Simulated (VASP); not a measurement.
# YN (Fm-3m) in VASP: single point with PBEsol

Aim: the single point of YN with PBEsol.

Everything below comes from runs of VASP 6.6.1. Logs are shortened: lines on timing, memory, paths and dates and some standing lists are left out, and cuts for length are marked.

### 1 The cell of the first run

The structure is cubic, space group Fm-3m (No. 225). Conventional cell: a = 4.877 Å, b = 4.877 Å, c = 4.877 Å, α = 90.00°, β = 90.00°, γ = 90.00°. Y (site symmetry m-3m) has 6 N at 2.44 Å within 3.2 Å. N (site symmetry m-3m) has 6 Y at 2.44 Å within 3.2 Å.

### 2 Single point, PBEsol

INCAR

```
SYSTEM = YN
PREC     = Accurate       ! precision mode
ENCUT    = 600            ! plane-wave cutoff, eV
EDIFF    = 1E-6           ! SCF threshold, eV
ISMEAR   = 0              ! smearing method
SIGMA    = 0.02           ! smearing width, eV
LREAL    = .False.        ! projectors in reciprocal space
LASPH    = .True.         ! aspherical terms in the spheres
NELM     = 120            ! most SCF steps
ALGO     = Normal         ! electronic algorithm
ISIF     = 2              ! what is computed and relaxed
LWAVE    = .False.        ! write WAVECAR
LCHARG   = .False.        ! write CHGCAR
GGA      = PS             ! functional
NBANDS   = 15             ! bands
GGA_COMPAT= .False.
```

KPOINTS

```
regular mesh
0
Gamma
  11 11 11
  0 0 0
```

POSCAR

```
YN
1.0
    0.0000000000      2.4385000000      2.4385000000
    2.4385000000      0.0000000000      2.4385000000
    2.4385000000      2.4385000000      0.0000000000
Y N
1 1
Direct
    0.0000000000      0.0000000000      0.0000000000
    0.5000000000      0.5000000000      0.5000000000
```

Potentials or basis: VASP PAW PBE potentials, release 64 (Y_sv, N).

The run is started by

```
$ cat potpaw_PBE.64/Y_sv/POTCAR potpaw_PBE.64/N/POTCAR > POTCAR
$ mpirun -np 1 vasp_std > vasp.out
```

OUTCAR:

```text
SYSTEM = YN
   PREC = Accurate
   ENCUT = 600
   EDIFF = 1E-6
   ISMEAR = 0
   LREAL = .False.
   LASPH = .True.
   NELM = 120
   ISIF = 2
   GGA = PS

 ion  position               nearest neighbor table
   1  0.000  0.000  0.000-   2 2.44   2 2.44   2 2.44   2 2.44   2 2.44   2 2.44
   2  0.500  0.500  0.500-   1 2.44   1 2.44   1 2.44   1 2.44   1 2.44   1 2.44

  LATTYP: Found a face centered cubic cell.
 ALAT       =     4.8770000000

  Lattice vectors:

 A1 = (   0.0000000000,   2.4385000000,   2.4385000000)
 A2 = (   2.4385000000,   0.0000000000,   2.4385000000)
 A3 = (   2.4385000000,   2.4385000000,   0.0000000000)

Analysis of symmetry for initial positions (statically):
=====================================================================
 Subroutine PRICEL returns:
 Original cell was already a primitive cell.

 Routine SETGRP: Setting up the symmetry group for a
 face centered cubic supercell.

 Subroutine GETGRP returns: Found 48 space group operations
 (whereof 48 operations were pure point group operations)
 out of a pool of 48 trial point group operations.

The static configuration has the point symmetry O_h .

Analysis of symmetry for dynamics (positions and initial velocities):
=====================================================================
 Subroutine PRICEL returns:
 Original cell was already a primitive cell.

 Routine SETGRP: Setting up the symmetry group for a
 face centered cubic supercell.

 Subroutine GETGRP returns: Found 48 space group operations
 (whereof 48 operations were pure point group operations)
 out of a pool of 48 trial point group operations.

The dynamic configuration has the point symmetry O_h .

 Subroutine INISYM returns: Found 48 space group operations
 (whereof 48 operations are pure point group operations),
 and found     1 'primitive' translations

----------------------------------------------------------------------------------------

                                     Primitive cell

  volume of cell :      29.0000

  direct lattice vectors                    reciprocal lattice vectors
     0.000000000  2.438500000  2.438500000    -0.205044084  0.205044084  0.205044084
     2.438500000  0.000000000  2.438500000     0.205044084 -0.205044084  0.205044084
     2.438500000  2.438500000  0.000000000     0.205044084  0.205044084 -0.205044084

  length of vectors
     3.448559772  3.448559772  3.448559772     0.355146772  0.355146772  0.355146772

  position of ions in fractional coordinates (direct lattice)
     0.000000000  0.000000000  0.000000000
     0.500000000  0.500000000  0.500000000

  ion indices of the primitive-cell ions
   primitive index   ion index
                 1           1
                 2           2

----------------------------------------------------------------------------------------

 KPOINTS: regular mesh

Automatic generation of k-mesh.
 Grid dimensions read from file:
 generate k-points for:   11   11   11

 Generating k-lattice:

  Cartesian coordinates                     Fractional coordinates (reciprocal lattice)
    -0.018640371  0.018640371  0.018640371     0.090909091  0.000000000  0.000000000
     0.018640371 -0.018640371  0.018640371     0.000000000  0.090909091  0.000000000
     0.018640371  0.018640371 -0.018640371     0.000000000  0.000000000  0.090909091

  Length of vectors
     0.032286070  0.032286070  0.032286070

  Shift w.r.t. Gamma in fractional coordinates (k-lattice)
     0.000000000  0.000000000  0.000000000

 Subroutine IBZKPT returns following result:
 ===========================================

 Found     56 irreducible k-points:

 Following reciprocal coordinates:
            Coordinates               Weight
  0.000000  0.000000  0.000000      1.000000
  0.090909  0.000000  0.000000      8.000000
  0.181818  0.000000  0.000000      8.000000
  0.272727  0.000000  0.000000      8.000000
  0.363636  0.000000  0.000000      8.000000
  0.454545  0.000000  0.000000      8.000000
[... 16 lines left out ...]
 -0.272727  0.181818  0.000000     24.000000
 -0.181818  0.181818  0.000000     12.000000
 [... further k-points ...]
   k-points           NKPTS =     56   k-points in BZ     NKDIM =     56   number of bands    NBANDS=     15
   number of dos      NEDOS =    301   number of ions     NIONS =      2
   total plane-waves  NPLWV =  21952
   dimension x,y,z NGX =    28 NGY =   28 NGZ =   28
   dimension x,y,z NGXF=    56 NGYF=   56 NGZF=   56
   ions per type =               1   1
   NGX,Y,Z   is equivalent  to a cutoff of  13.50, 13.50, 13.50 a.u.
   NGXF,Y,Z  is equivalent  to a cutoff of  27.00, 27.00, 27.00 a.u.
 SYSTEM =  YN
   PREC   = accura    normal or accurate (medium, high low for compatibility)
   ISTART =      0    job   : 0-new  1-cont  2-samecut
   ICHARG =      2    charge: 1-file 2-atom 10-const
   ISPIN  =      1    spin polarized calculation?
   LNONCOLLINEAR =      F non collinear calculations
   LSORBIT =      F    spin-orbit coupling
   LASPH  =      T    aspherical Exc in radial PAW
   ENCUT  =  600.0 eV  44.10 Ry    6.64 a.u.   6.89  6.89  6.89*2*pi/ulx,y,z
   NELM   =    120;   NELMIN=  2; NELMDL= -5     # of ELM steps
   EDIFF  = 0.1E-05   stopping-criterion for ELM
   LREAL  =      F    real-space projection
   EDIFFG = 0.1E-04   stopping-criterion for IOM
   NSW    =      0    number of steps for IOM
   IBRION =     -1    ionic relax: 0-MD 1-quasi-New 2-CG
   NFREE  =      0    steps in history (QN), initial steepest desc. (CG)
   ISIF   =      2    stress and relaxation
   ISYM   =      2    0-nonsym 1-usesym 2-fastsym
   POTIM  = 0.5000    time-step for ionic-motion
   TEBEG  =    0.0;   TEEND  =   0.0 temperature during run
   PSTRESS=    0.0 pullay stress
   NELECT =      16.0000    total number of electrons
   NUPDOWN=      -1.0000    fix difference up-down
   EMIN   =  10.00;   EMAX   =-10.00  energy-range for DOS
   EFERMI =   0.00;   METHOD = LEGACY
   ISMEAR =     0;   SIGMA  =   0.02  broadening in eV -4-tet -1-fermi 0-gaus
   EFERMI_NEDOS =   21; number of points for ismear=-14 and -15
   IALGO  =     38    algorithm
   IMIX   =      4    mixing-type and parameters
     AMIX     =   0.40;   BMIX     =  1.00
     AMIX_MAG =   1.60;   BMIX_MAG =  1.00
  volume/ion in A,a.u.               =      14.50        97.85
  Fermi-wavevector in a.u.,A,eV,Ry     =   1.342710  2.537353 24.529520  1.802869
  Thomas-Fermi vector in A             =   2.470842
   LORBIT       =      0    0 simple, 1 ext, 2 COOP (PROOUT), +10 PAW based schemes
   GGA     = PS    functional components
   LHFCALC =     F    Hartree Fock is set to
   AEXX    =    0.0000 exact exchange contribution
   IVDW    =     0    specifies the selected vdW correction
   LEPSILON=     F    determine dielectric tensor
   LRPA    =     F    only Hartree local field effects (RPA)
 non-spin polarized calculation
 Gauss-broadening in eV      SIGMA  =   0.02
  energy-cutoff  :      600.00
  volume of cell :       29.00
 maximum number of plane-waves:       982
   NGX = 13   NGY = 13   NGZ = 13

 number of electron      16.0000002 magnetization

 Free energy of the ion-electron system (eV)
  ---------------------------------------------------
  ext. energy  EPLUGINS =         0.00000000
  ---------------------------------------------------
  free energy    TOTEN  =       -19.13020233 eV

  energy without entropy =      -19.13020233  energy(sigma->0) =      -19.13020233

 E-fermi :   4.1172     XC(G=0): -11.4816

 val. band max:        4.0501834674   @ k =   0.0000   0.0000   0.0000
 cond. band min:       4.1862045566   @ k =   0.4545   0.4545   0.0000
 fundamental gap:      0.1360210892
 Fermi energy:         4.1171861460

 k-point     1 :       0.0000    0.0000    0.0000
  band No.  band energies     occupation
      1     -36.6107      2.00000
      2     -16.2723      2.00000
      3     -16.2723      2.00000
      4     -16.2723      2.00000
      5      -8.8353      2.00000
      6       4.0502      2.00000
      7       4.0502      2.00000
      8       4.0502      2.00000
      9       7.1548      0.00000
     10       7.1548      0.00000
     11       7.1548      0.00000
     12       8.1898      0.00000
     13       9.1806      0.00000
     14       9.1806      0.00000
     15      14.7709      0.00000

 k-point     2 :       0.0909    0.0000    0.0000
  band No.  band energies     occupation
      1     -36.6008      2.00000
      2     -16.3816      2.00000
      3     -16.2794      2.00000
      4     -16.2794      2.00000
      5      -8.6833      2.00000
      6       3.5081      2.00000
      7       3.7569      2.00000
      8       3.7569      2.00000
      9       7.2201      0.00000
     10       7.3633      0.00000
     11       7.3633      0.00000
     12       8.6830      0.00000
     13       9.6117      0.00000
     14       9.6117      0.00000
     15      15.3236      0.00000

 k-point     3 :       0.1818    0.0000    0.0000
  band No.  band energies     occupation
      1     -36.5742      2.00000
      2     -16.6581      2.00000
      3     -16.2983      2.00000
      4     -16.2983      2.00000
      5      -8.2863      2.00000
      6       2.4150      2.00000
      7       3.1337      2.00000
      8       3.1337      2.00000
      9       7.3911      0.00000
     10       7.9229      0.00000
     11       7.9229      0.00000
     12       9.7667      0.00000
     13      10.6728      0.00000
     14      10.6728      0.00000
     15      16.7016      0.00000

 k-point     4 :       0.2727    0.0000    0.0000
  band No.  band energies     occupation
      1     -36.5390      2.00000
      2     -16.9905      2.00000
      3     -16.3227      2.00000
      4     -16.3227      2.00000
      5      -7.7793      2.00000
      6       1.3123      2.00000
      7       2.5096      2.00000
      8       2.5096      2.00000
      9       7.8179      0.00000
     10       8.7423      0.00000
     11       8.7423      0.00000
     12      10.8367      0.00000
     13      11.9869      0.00000
     14      11.9869      0.00000
     15      17.9438      0.00000
[... 307 lines left out ...]
 k-point    22 :      -0.3636    0.1818    0.0000
  band No.  band energies     occupation
      1     -36.4758      2.00000
      2     -17.2641      2.00000
      3     -16.5973      2.00000
      4     -16.3840      2.00000
      5      -7.3396      2.00000
      6       0.5337      2.00000
      7       1.9516      2.00000
      8       2.2604      2.00000
      9       8.8610      0.00000
     10       9.4614      0.00000
     11       9.8917      0.00000
     12      11.7803      0.00000
     13      14.2625      0.00000
     14      14.3317      0.00000
     15      17.0293      0.00000

 k-point    23 :      -0.2727    0.1818    0.0000
  band No.  band energies     occupation
      1     -36.4975      2.00000
      2     -17.1302      2.00000
      3     -16.5753      2.00000
      4     -16.3399      2.00000
      5      -7.4834      2.00000
      6       0.7430      2.00000
      7       2.0038      2.00000
      8       2.5891      2.00000
      9       8.1946      0.00000
     10       9.0242      0.00000
     11      10.0641      0.00000
     12      10.8473      0.00000
     13      13.1993      0.00000
     14      13.9908      0.00000
     15      17.7201      0.00000

 k-point    24 :      -0.1818    0.1818    0.0000
  band No.  band energies     occupation
      1     -36.5274      2.00000
      2     -16.9537      2.00000
      3     -16.4945      2.00000
      4     -16.3042      2.00000
      5      -7.7519      2.00000
      6       1.2025      2.00000
      7       2.2513      2.00000
      8       2.9442      2.00000
      9       7.7280      0.00000
     10       8.3259      0.00000
     11       9.7442      0.00000
     12      10.0306      0.00000
     13      12.1737      0.00000
     14      13.0457      0.00000
     15      18.5256      0.00000

 [... further k-points ...]
[... 5 lines left out ...]
  --------------------------------------------------------------------------------------
  -------------------------------------------------------------------------------------
  Total       -0.4216677     -0.4216677     -0.4216677     -0.0000000     -0.0000000      0.0000000
  in kB      -23.2960676    -23.2960676    -23.2960676     -0.0000000     -0.0000000      0.0000000
  external PRESSURE =     -23.2960676 kB  Pullay stress =       0.0000000 kB

 VOLUME and BASIS-vectors are now :
 -----------------------------------------------------------------------------
  energy-cutoff  :      600.00
  volume of cell :       29.00
      direct lattice vectors                 reciprocal lattice vectors
     0.000000000  2.438500000  2.438500000    -0.205044084  0.205044084  0.205044084
     2.438500000  0.000000000  2.438500000     0.205044084 -0.205044084  0.205044084
     2.438500000  2.438500000  0.000000000     0.205044084  0.205044084 -0.205044084

 POSITION                                       TOTAL-FORCE (eV/Angst)
 -----------------------------------------------------------------------------------
      0.00000      0.00000      0.00000         0.000000     -0.000000      0.000000
      2.43850      2.43850      2.43850        -0.000000      0.000000     -0.000000
 -----------------------------------------------------------------------------------
    total drift:                                0.000000      0.000000      0.000000

  FREE ENERGIE OF THE ION-ELECTRON SYSTEM (eV)
  ---------------------------------------------------
  free  energy   TOTEN  =       -19.1302023297 eV

  energy  without entropy=      -19.1302023290  energy(sigma->0) =      -19.13020233
```

Run time: 50 s. Hardware: 1 thread of AMD EPYC 7R43 (Zen 3), shared host; peak memory 0.16 GiB.

Results:

```
Free energy            : -19.1302 eV
Pressure               : -2.3 GPa
Band gap on the k mesh : 0.14 eV (least direct gap 0.53 eV)
```

Caveat: semilocal functionals underestimate gaps, and a narrow one can read as zero; the PAW data sets were made with another functional, which shifts forces and pressure a little; an odd mesh through Γ misses points on the zone boundary, where band edges can lie.
